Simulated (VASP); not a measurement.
A run of VASP 6.6.1:

File INCAR:

```
PREC     = Accurate       # precision mode
ENCUT    = 520            # plane-wave cutoff, eV
EDIFF    = 1E-6           # SCF threshold, eV
ISMEAR   = 0              # smearing method
SIGMA    = 0.1            # smearing width, eV
LREAL    = Auto         
LASPH    = T              # aspherical terms in the spheres
NELM     = 60             # most SCF steps
ALGO     = Normal         # electronic algorithm
ISIF     = 2              # what is computed and relaxed
LWAVE    = F              # write WAVECAR
LCHARG   = F              # write CHGCAR
LDIPOL   = T            
IDIPOL   = 3            
DIPOL    = 0.5 0.5 0.292
GGA      = PE             # functional
NBANDS   = 40             # bands
```

The input KPOINTS:

```
Automatic mesh
0
Gamma
  5 4 1
```

Contents of POSCAR:

```
Al8H
1.0
    5.7135165837      0.0000000000      0.0000000000
    0.0000000000      8.0801326415      0.0000000000
    0.0000000000      0.0000000000     22.2432786975
Al H
16 2
Direct
    0.2500000000      0.2500000000      0.1798296040
    0.2500000000      0.7500000000      0.1798296040
    0.7500000000      0.2500000000      0.1798296040
    0.7500000000      0.7500000000      0.1798296040
    0.0000000000      0.0000000000      0.2440458181
    0.0000000000      0.5000000000      0.2440458181
    0.5000000000      0.0000000000      0.2440458181
    0.5000000000      0.5000000000      0.2440458181
    0.2500000000      0.2500000000      0.3102598702
    0.2500000000      0.7500000000      0.3102598702
    0.7500000000      0.2500000000      0.3102598702
    0.7500000000      0.7500000000      0.3102598702
    0.0000000000      0.0000000000      0.3705963860
    0.0000000000      0.5000000000      0.3705963860
    0.5000000000      0.0000000000      0.3705963860
    0.5000000000      0.5000000000      0.3705963860
    0.7500000000     -0.0925108576      0.4195999531
    0.7500000000      0.0925108576      0.4195999531
```

Potentials or basis: VASP PAW PBE potentials, release 64 (Al, H).

Run with:

```bash
$ cat potpaw_PBE.64/Al/POTCAR potpaw_PBE.64/H/POTCAR > POTCAR
$ mpirun -np 1 vasp_std > vasp.out
```

Hardware: 1 thread of AMD EPYC 9R45 96-Core Processor (Zen 5) (shared host).

**Question.** Estimate the wall time of this run.

**Answer.** It took 6 min on 1 thread of AMD EPYC 9R45 96-Core Processor (Zen 5) (shared host), peak memory 0.87 GiB. Counts: scf iterations 25, k points 9.
